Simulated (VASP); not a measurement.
Set up this calculation in VASP 6.6.1, as the native input.

```
Task                   : single point
Functional             : PBE
Potentials or basis    : VASP PAW PBE potentials, release 64 (Al, Fe, Co)
Cutoff                 : 520 eV
k mesh                 : 10 × 10 × 10
Occupations            : gaussian, width 0.1 eV
Spin                   : no spin polarisation
Dipole correction      : no
Further INCAR settings : ALGO = Fast; EDIFF = 1e-06; NBANDS = 34
```

The structure of Al4FeCo3 lies in POSCAR:

```
Al4FeCo3
1.0
   -2.8541906649      2.8541906649      2.8541906649
    2.8541906649     -2.8541906649      2.8541906649
    2.8541906649      2.8541906649     -2.8541906649
Al Fe Co
4 1 3
Direct
    0.0000000000      0.5000000000      0.0000000000
    0.5000000000      0.5000000000      0.5000000000
    0.0000000000      0.0000000000      0.5000000000
    0.5000000000      0.0000000000      0.0000000000
    0.0000000000      0.0000000000      0.0000000000
    0.5000000000      0.0000000000      0.5000000000
    0.5000000000      0.5000000000      0.0000000000
    0.0000000000      0.5000000000      0.5000000000
```

These files were run (other wordings do the same):

INCAR

```
SYSTEM = Al4FeCo3
PREC     = Accurate       ! precision mode
ENCUT    = 520            ! plane-wave cutoff, eV
EDIFF    = 1E-6           ! SCF threshold, eV
ISMEAR   = 0              ! smearing method
SIGMA    = 0.1            ! smearing width, eV
LREAL    = .False.        ! projectors in reciprocal space
LASPH    = .True.         ! aspherical terms in the spheres
NELM     = 80             ! most SCF steps
ALGO     = Fast           ! electronic algorithm
ISIF     = 2              ! what is computed and relaxed
LWAVE    = .False.        ! write WAVECAR
LCHARG   = .True.         ! write CHGCAR
GGA      = PE             ! functional
LELF     = .True.         ! ELF
LVHAR    = .True.       
NBANDS   = 34             ! bands
```

KPOINTS

```
regular mesh
0
Gamma
  10 10 10
  0 0 0
```

Potentials or basis: VASP PAW PBE potentials, release 64 (Al, Fe, Co).

Run with:

```console
$ cat potpaw_PBE.64/Al/POTCAR potpaw_PBE.64/Fe/POTCAR potpaw_PBE.64/Co/POTCAR > POTCAR
$ mpirun -np 1 vasp_std > vasp.out
```

It gave:

```json
{
 "Pressure": "0.0 GPa",
 "Band gap on the k mesh": "zero (an odd number of electrons rules out a gap without spin polarisation)"
}
```

Caveat: the run has no spin polarisation.

Wall time 3.5 min on 1 thread of AMD EPYC 7R13 Processor (Zen 3) (shared host), peak memory 0.3 GiB.
